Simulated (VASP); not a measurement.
# Rb (I4/mmm) in VASP: further runs, part 3 of 3

VASP 6.6.1. Earlier steps stand in the parts before.

## (5) Single point, PBEsol

INCAR reads:

```
ALGO     = Normal         # electronic algorithm
EDIFF    = 1E-6           # SCF threshold, eV
ENCUT    = 500            # plane-wave cutoff, eV
GGA      = PS             # functional
GGA_COMPAT= False        
ISIF     = 2              # what is computed and relaxed
ISMEAR   = -1             # smearing method
LASPH    = True           # aspherical terms in the spheres
LCHARG   = False          # write CHGCAR
LREAL    = False          # projectors in reciprocal space
LWAVE    = False          # write WAVECAR
NBANDS   = 10             # bands
NELM     = 120            # most SCF steps
PREC     = Accurate       # precision mode
SIGMA    = 0.05           # smearing width, eV
```

KPOINTS reads:

```
k-points
0
Gamma
  9 9 9
```

POSCAR reads:

```
Rb
1.0
   -2.8067845000      2.8067845000      3.0258725762
    2.8067845000     -2.8067845000      3.0258725762
    2.8067845000      2.8067845000     -3.0258725762
Rb
1
Direct
    0.0000000000      0.0000000000      0.0000000000
```

Potentials or basis: VASP PAW PBE potentials, release 64 (Rb_sv).

The run is started by

```sh
$ cat potpaw_PBE.64/Rb_sv/POTCAR > POTCAR
$ mpirun -np 1 vasp_std > vasp.out
```

OUTCAR:

```text
EDIFF = 1E-6
   ENCUT = 500
   GGA = PS
   ISIF = 2
   ISMEAR = -1
   LASPH = True
   LREAL = False
   NELM = 120
   PREC = Accurate

 ion  position               nearest neighbor table
   1  0.000  0.000  0.000-

  LATTYP: Found a body centered tetragonal cell.
 ALAT       =     5.6135690000
 C/A-ratio  =     1.0780566076

  Lattice vectors:

 A1 = (  -2.8067845000,   2.8067845000,   3.0258725762)
 A2 = (   2.8067845000,  -2.8067845000,   3.0258725762)
 A3 = (   2.8067845000,   2.8067845000,  -3.0258725762)

Analysis of symmetry for initial positions (statically):
=====================================================================
 Subroutine PRICEL returns:
 Original cell was already a primitive cell.

 Routine SETGRP: Setting up the symmetry group for a
 body centered tetragonal supercell.

 Subroutine GETGRP returns: Found 16 space group operations
 (whereof 16 operations were pure point group operations)
 out of a pool of 16 trial point group operations.

The static configuration has the point symmetry D_4h.

Analysis of symmetry for dynamics (positions and initial velocities):
=====================================================================
 Subroutine PRICEL returns:
 Original cell was already a primitive cell.

 Routine SETGRP: Setting up the symmetry group for a
 body centered tetragonal supercell.

 Subroutine GETGRP returns: Found 16 space group operations
 (whereof 16 operations were pure point group operations)
 out of a pool of 16 trial point group operations.

The dynamic configuration has the point symmetry D_4h.

 Subroutine INISYM returns: Found 16 space group operations
 (whereof 16 operations are pure point group operations),
 and found     1 'primitive' translations

[... 113 lines left out ...]
  volume/ion in A,a.u.               =      95.35       643.47
  Fermi-wavevector in a.u.,A,eV,Ry     =   0.745383  1.408569  7.559338  0.555596
  Thomas-Fermi vector in A             =   1.840957
   LORBIT       =      0    0 simple, 1 ext, 2 COOP (PROOUT), +10 PAW based schemes
   GGA     = PS    functional components
   LHFCALC =     F    Hartree Fock is set to
   AEXX    =    0.0000 exact exchange contribution
   IVDW    =     0    specifies the selected vdW correction
   LEPSILON=     F    determine dielectric tensor
   LRPA    =     F    only Hartree local field effects (RPA)
 non-spin polarized calculation
  energy-cutoff  :      500.00
  volume of cell :       95.35
 maximum number of plane-waves:      2446
   NGX = 19   NGY = 19   NGZ = 19

 number of electron       9.0000000 magnetization

 Free energy of the ion-electron system (eV)
  ---------------------------------------------------
  ext. energy  EPLUGINS =         0.00000000
  ---------------------------------------------------
  free energy    TOTEN  =        -1.02280299 eV

  energy without entropy =       -1.01605663  energy(sigma->0) =       -1.01942981

 E-fermi :  -0.1370     XC(G=0):  -5.4060

 val. band max:       -0.1504440878   @ k =  -0.2222   0.4444   0.1111
 cond. band min:      -0.1236057637   @ k =  -0.3333   0.4444   0.1111
 fundamental gap:      0.0268383241
 Fermi energy:        -0.1370473269

 k-point     1 :       0.0000    0.0000    0.0000
  band No.  band energies     occupation
      1     -29.0374      2.00000
      2     -13.0883      2.00000
      3     -13.0883      2.00000
      4     -13.0883      2.00000
      5      -2.0642      2.00000
      6       3.3859      0.00000
      7       3.3859      0.00000
      8       3.7375      0.00000
      9       4.1475      0.00000
     10       4.6414      0.00000
[... 287 lines left out ...]
 k-point    24 :       0.4444    0.4444    0.0000
  band No.  band energies     occupation
      1     -29.0339      2.00000
      2     -13.1653      2.00000
      3     -13.1211      2.00000
      4     -13.0951      2.00000
      5       0.2926      0.00037
      6       0.7391      0.00000
      7       2.0615      0.00000
      8       3.8016      0.00000
      9       4.7517      0.00000
     10       5.1404      0.00000

 [... further k-points ...]

------------------------ aborting loop because EDIFF is reached ----------------------------------------

  FORCE on cell =-STRESS in cart. coord.  units (eV):
  Direction    XX          YY          ZZ          XY          YZ          ZX
  --------------------------------------------------------------------------------------
  -------------------------------------------------------------------------------------
  Total       -0.1400846     -0.1400846     -0.1591490      0.0000000     -0.0000000     -0.0000000
  in kB       -2.3538138     -2.3538138     -2.6741506      0.0000000     -0.0000000     -0.0000000
  external PRESSURE =      -2.4605927 kB  Pullay stress =       0.0000000 kB

 VOLUME and BASIS-vectors are now :
 -----------------------------------------------------------------------------
  energy-cutoff  :      500.00
  volume of cell :       95.35
      direct lattice vectors                 reciprocal lattice vectors
    -2.806784500  2.806784500  3.025872576     0.000000000  0.178139789  0.165241591
     2.806784500 -2.806784500  3.025872576     0.178139789  0.000000000  0.165241591
     2.806784500  2.806784500 -3.025872576     0.178139789  0.178139789  0.000000000

 POSITION                                       TOTAL-FORCE (eV/Angst)
 -----------------------------------------------------------------------------------
      0.00000      0.00000      0.00000         0.000000     -0.000000     -0.000000
 -----------------------------------------------------------------------------------
    total drift:                               -0.000000      0.000000      0.000000

  FREE ENERGIE OF THE ION-ELECTRON SYSTEM (eV)
  ---------------------------------------------------
  free  energy   TOTEN  =        -1.0228029853 eV

  energy  without entropy=       -1.0160566342  energy(sigma->0) =       -1.01942981
```

OSZICAR:

```text
N       E                     dE             d eps       ncg     rms          rms(c)
DAV:   1     0.452693265310E+02    0.45269E+02   -0.32476E+03  1500   0.639E+02
DAV:   2     0.192363341096E+01   -0.43346E+02   -0.42490E+02  1672   0.125E+02
DAV:   3    -0.891081529444E+00   -0.28147E+01   -0.28087E+01  1922   0.331E+01
DAV:   4    -0.102069553048E+01   -0.12961E+00   -0.12925E+00  2212   0.603E+00
DAV:   5    -0.102222646174E+01   -0.15309E-02   -0.15308E-02  1978   0.646E-01    0.102E+00
DAV:   6    -0.102222437432E+01    0.20874E-05   -0.22079E-03  2232   0.266E-01    0.610E-01
DAV:   7    -0.102270158178E+01   -0.47721E-03   -0.33915E-03  2116   0.335E-01    0.494E-02
DAV:   8    -0.102279372006E+01   -0.92138E-04   -0.11645E-04  1748   0.907E-02    0.204E-02
DAV:   9    -0.102280328762E+01   -0.95676E-05   -0.13065E-05  2156   0.270E-02    0.603E-03
DAV:  10    -0.102280298525E+01    0.30236E-06   -0.31504E-06  1790   0.989E-03
   1 F= -.10228030E+01 E0= -.10194298E+01  d E =-.674635E-02
```

Wall time 31 s (1 thread of Intel Xeon (Emerald Rapids), shared host); peak memory 0.23 GiB.

What came out:

```yaml
Free_energy: -1.0228 eV
Pressure: -0.2 GPa
Band_gap_on_the_k_mesh: zero (an odd number of electrons rules out a gap without spin polarisation)
```

Caveat: the PAW data sets were made with another functional, which shifts forces and pressure a little.

## (6) Overview

| cell | gap on the mesh (eV) | pressure (GPa) |
| --- | --- | --- |
| a = 4.992 Å, angles 107.4, 107.4, 113.7°, 1 atom | none | -0.2 |
| a = 5.018 Å, angles 105.1, 105.1, 118.7°, 1 atom | none | -0.2 |
| a = 5.038 Å, angles 104.0, 104.0, 121.1°, 1 atom | none | -0.2 |
| a = 4.991 Å, angles 111.6, 111.6, 105.4°, 1 atom | none | -0.2 |

Alike in all rows: task single point; level PBEsol; potentials or basis VASP PAW PBE potentials, release 64 (Rb_sv); no spin polarisation; k mesh 9 × 9 × 9; cutoff (eV) 500; smearing fermi-dirac 0.05 eV.

Caveats: the PAW data sets were made with another functional, which shifts forces and pressure a little.

Absolute energies hang on the potentials; compare differences alone.

The gap in the log of VASP goes by the Fermi energy; the results here count the filled bands.